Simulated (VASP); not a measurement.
# Cr (Im-3m) in VASP: further runs, part 2 of 2

VASP 6.6.1. The steps go on from the part before.

## Step 3: Single point, PBEsol

Input file INCAR:

```
SYSTEM = Cr
PREC = Accurate
ENCUT = 520
EDIFF = 1E-7
ISMEAR = -1
SIGMA = 0.05
LREAL = .FALSE.
LASPH = .TRUE.
NELM = 100
ALGO = Normal
ISIF = 2
LWAVE = .FALSE.
LCHARG = .FALSE.
GGA = PS
NBANDS = 12
```

Input file KPOINTS:

```
Automatic mesh
0
G
  12 12 12
  0 0 0
```

Input file POSCAR:

```
Cr
1.0
   -1.4844496776      1.4844496776      1.4844496776
    1.4844496776     -1.4844496776      1.4844496776
    1.4844496776      1.4844496776     -1.4844496776
Cr
1
Direct
    0.0000000000      0.0000000000      0.0000000000
```

Potentials or basis: VASP PAW PBE potentials, release 64 (Cr_pv).

Run with:

```console
$ cat potpaw_PBE.64/Cr_pv/POTCAR > POTCAR
$ mpirun -np 1 vasp_std > vasp.out
```

OUTCAR:

```text
SYSTEM = Cr
   PREC = Accurate
   ENCUT = 520
   EDIFF = 1E-7
   ISMEAR = -1
   LREAL = .FALSE.
   LASPH = .TRUE.
   NELM = 100
   ISIF = 2
   GGA = PS

 ion  position               nearest neighbor table
   1  0.000  0.000  0.000-

  LATTYP: Found a body centered cubic cell.
 ALAT       =     2.9688993552

  Lattice vectors:

 A1 = (  -1.4844496776,   1.4844496776,   1.4844496776)
 A2 = (   1.4844496776,  -1.4844496776,   1.4844496776)
 A3 = (   1.4844496776,   1.4844496776,  -1.4844496776)

Analysis of symmetry for initial positions (statically):
=====================================================================
 Subroutine PRICEL returns:
 Original cell was already a primitive cell.

 Routine SETGRP: Setting up the symmetry group for a
 body centered cubic supercell.

 Subroutine GETGRP returns: Found 48 space group operations
 (whereof 48 operations were pure point group operations)
 out of a pool of 48 trial point group operations.

The static configuration has the point symmetry O_h .

Analysis of symmetry for dynamics (positions and initial velocities):
=====================================================================
 Subroutine PRICEL returns:
 Original cell was already a primitive cell.

 Routine SETGRP: Setting up the symmetry group for a
 body centered cubic supercell.

 Subroutine GETGRP returns: Found 48 space group operations
 (whereof 48 operations were pure point group operations)
 out of a pool of 48 trial point group operations.

The dynamic configuration has the point symmetry O_h .

 Subroutine INISYM returns: Found 48 space group operations
 (whereof 48 operations are pure point group operations),
 and found     1 'primitive' translations

----------------------------------------------------------------------------------------

                                     Primitive cell
[... 113 lines left out ...]
   LORBIT       =      0    0 simple, 1 ext, 2 COOP (PROOUT), +10 PAW based schemes
   GGA     = PS    functional components
   LHFCALC =     F    Hartree Fock is set to
   AEXX    =    0.0000 exact exchange contribution
   IVDW    =     0    specifies the selected vdW correction
   LEPSILON=     F    determine dielectric tensor
   LRPA    =     F    only Hartree local field effects (RPA)
 non-spin polarized calculation
  energy-cutoff  :      520.00
  volume of cell :       13.08
 maximum number of plane-waves:       370
   NGX =  9   NGY =  9   NGZ =  9

 number of electron      12.0000008 magnetization

 Free energy of the ion-electron system (eV)
  ---------------------------------------------------
  ext. energy  EPLUGINS =         0.00000000
  ---------------------------------------------------
  free energy    TOTEN  =       -10.01730937 eV

  energy without entropy =      -10.01120551  energy(sigma->0) =      -10.01425744

 E-fermi :   9.1058     XC(G=0): -13.1153

 val. band max:        9.0615249219   @ k =   0.1667   0.0000   0.0000
 cond. band min:       9.1300759441   @ k =   0.4167   0.0833   0.0000
 fundamental gap:      0.0685510222
 Fermi energy:         9.1058090726

 k-point     1 :       0.0000    0.0000    0.0000
  band No.  band energies     occupation
      1     -33.5739      2.00000
      2     -33.5739      2.00000
      3     -33.5739      2.00000
      4       1.7359      2.00000
      5       8.3926      2.00000
      6       8.3926      2.00000
      7       8.3926      2.00000
      8      10.1059      0.00000
      9      10.1059      0.00000
     10      16.1940      0.00000
     11      30.4613      0.00000
     12      30.4613      0.00000
[... 331 lines left out ...]
 k-point    24 :       0.4167    0.0833    0.0833
  band No.  band energies     occupation
      1     -34.1514      2.00000
      2     -33.8007      2.00000
      3     -33.6160      2.00000
      4       5.6919      2.00000
      5       7.0191      2.00000
      6       8.9013      1.96707
      7      10.1722      0.00000
      8      10.3863      0.00000
      9      13.0944      0.00000
     10      16.1877      0.00000
     11      17.6630      0.00000
     12      23.8992      0.00000

 [... further k-points ...]

------------------------ aborting loop because EDIFF is reached ----------------------------------------

  FORCE on cell =-STRESS in cart. coord.  units (eV):
  Direction    XX          YY          ZZ          XY          YZ          ZX
  --------------------------------------------------------------------------------------
  -------------------------------------------------------------------------------------
  Total       -2.6552695     -2.6552695     -2.6552695      0.0000000      0.0000000      0.0000000
  in kB     -325.1342756   -325.1342756   -325.1342756      0.0000000      0.0000000      0.0000000
  external PRESSURE =    -325.1342756 kB  Pullay stress =       0.0000000 kB

 VOLUME and BASIS-vectors are now :
 -----------------------------------------------------------------------------
  energy-cutoff  :      520.00
  volume of cell :       13.08
      direct lattice vectors                 reciprocal lattice vectors
    -1.484449678  1.484449678  1.484449678     0.000000000  0.336825160  0.336825160
     1.484449678 -1.484449678  1.484449678     0.336825160  0.000000000  0.336825160
     1.484449678  1.484449678 -1.484449678     0.336825160  0.336825160  0.000000000

 POSITION                                       TOTAL-FORCE (eV/Angst)
 -----------------------------------------------------------------------------------
      0.00000      0.00000      0.00000         0.000000     -0.000000      0.000000
 -----------------------------------------------------------------------------------
    total drift:                                0.000000     -0.000000      0.000000

  FREE ENERGIE OF THE ION-ELECTRON SYSTEM (eV)
  ---------------------------------------------------
  free  energy   TOTEN  =       -10.0173093713 eV

  energy  without entropy=      -10.0112055091  energy(sigma->0) =      -10.01425744
```

OSZICAR:

```text
N       E                     dE             d eps       ncg     rms          rms(c)
DAV:   1     0.814680964420E+02    0.81468E+02   -0.71605E+03  1736   0.116E+03
DAV:   2    -0.107889419178E+02   -0.92257E+02   -0.88710E+02  1788   0.295E+02
DAV:   3    -0.120886347385E+02   -0.12997E+01   -0.12911E+01  1940   0.419E+01
DAV:   4    -0.120960243459E+02   -0.73896E-02   -0.73895E-02  1840   0.320E+00
DAV:   5    -0.120961193962E+02   -0.95050E-04   -0.95049E-04  1944   0.336E-01    0.123E+01
DAV:   6    -0.100622304235E+02    0.20339E+01   -0.63433E+00  1804   0.403E+01    0.264E+00
DAV:   7    -0.100301048582E+02    0.32126E-01   -0.16382E-01  1752   0.618E+00    0.126E+00
DAV:   8    -0.100188257813E+02    0.11279E-01   -0.79956E-03  1864   0.122E+00    0.319E-01
DAV:   9    -0.100173018188E+02    0.15240E-02   -0.35304E-03  1792   0.963E-01    0.418E-02
DAV:  10    -0.100173143242E+02   -0.12505E-04   -0.59567E-05  1860   0.940E-02    0.107E-02
DAV:  11    -0.100173095655E+02    0.47588E-05   -0.46067E-06  1792   0.365E-02    0.162E-03
DAV:  12    -0.100173093844E+02    0.18107E-06   -0.43293E-08  1168   0.332E-03    0.416E-04
DAV:  13    -0.100173093713E+02    0.13098E-07   -0.47364E-09   892   0.102E-03
   1 F= -.10017309E+02 E0= -.10014257E+02  d E =-.610386E-02
```

It took 8.5 s on 1 thread of Intel Xeon Platinum 8259CL at 2.50GHz (Skylake/Cascade Lake), shared host; peak memory 0.13 GiB.

Results:

| Property | Result |
| --- | --- |
| Free energy | -10.0173 eV |
| Pressure | -32.5 GPa |
| Band gap on the k mesh | zero (band 6 reaches 11.23 eV, above the bottom of band 7 at 8.39 eV) |

Caveat: the PAW data sets were made with another functional, which shifts forces and pressure a little; the run has no spin polarisation. Spin polarisation is off, so any magnetic state and its effect on volume and gap are missing.

## Step 4: Single point, PBEsol, collinear spin, ferromagnetic start

Input file INCAR:

```
SYSTEM = Cr
ALGO     = Normal         ! electronic algorithm
EDIFF    = 1E-6           ! SCF threshold, eV
ENCUT    = 520            ! plane-wave cutoff, eV
GGA      = PS             ! functional
ISIF     = 2              ! what is computed and relaxed
ISMEAR   = -1             ! smearing method
ISPIN    = 2              ! spin polarisation
LASPH    = .TRUE.         ! aspherical terms in the spheres
LCHARG   = .FALSE.        ! write CHGCAR
LMAXMIX  = 4              ! l up to which the mixer works
LORBIT   = 11             ! projections on sites
LREAL    = .FALSE.        ! projectors in reciprocal space
LWAVE    = .FALSE.        ! write WAVECAR
MAGMOM   = 3              ! initial moments
NBANDS   = 16             ! bands
NELM     = 150            ! most SCF steps
PREC     = Accurate       ! precision mode
SIGMA    = 0.05           ! smearing width, eV
```

Input file KPOINTS:

```
k-points
0
G
  12 12 12
  0 0 0
```

POSCAR is that of step 3.

Run with:

```console
$ cat potpaw_PBE.64/Cr_pv/POTCAR > POTCAR
$ mpirun -np 1 vasp_std > vasp.out
```

It took 20 s on 1 thread of Intel Xeon Platinum 8259CL at 2.50GHz (Skylake/Cascade Lake), shared host; peak memory 0.14 GiB.

It converged, with:

```yaml
Free_energy: -10.0173 eV
Pressure: -32.7 GPa
Band_gap_on_the_k_mesh: zero (filled and empty bands overlap)
Net_moment: 0.00 μB per cell
Valence_electrons_inside_the_program's_atomic_spheres: Cr 10.81
```

Levels at points of the mesh, in eV from the Fermi level:
Spin up:
| k point | band 3 | band 4 | band 5 | band 6 | band 7 | band 8 | band 9 | band 10 |
| --- | --- | --- | --- | --- | --- | --- | --- | --- |
| (0.00, 0.00, 0.00) | -42.68 | -7.37 | -0.71 | -0.71 | -0.71 | 1.00 | 1.00 | 7.09 |
| (0.50, 0.00, 0.00) | -42.68 | -3.82 | -2.01 | 0.90 | 0.99 | 1.27 | 2.45 | 7.08 |
| (0.50, 0.50, 0.50) | -43.11 | -3.59 | -3.59 | 2.12 | 2.12 | 2.12 | 7.08 | 9.55 |
Spin down:
| k point | band 4 | band 5 | band 6 | band 7 | band 8 | band 9 |
| --- | --- | --- | --- | --- | --- | --- |
| (0.00, 0.00, 0.00) | -7.37 | -0.71 | -0.71 | -0.71 | 1.00 | 1.00 |
| (0.50, 0.00, 0.00) | -3.82 | -2.01 | 0.89 | 0.99 | 1.27 | 2.45 |
| (0.50, 0.50, 0.50) | -3.59 | -3.59 | 2.12 | 2.12 | 2.12 | 7.08 |

Caveat: the starting moments collapsed, and a magnetic state may lie lower; the PAW data sets were made with another functional, which shifts forces and pressure a little.
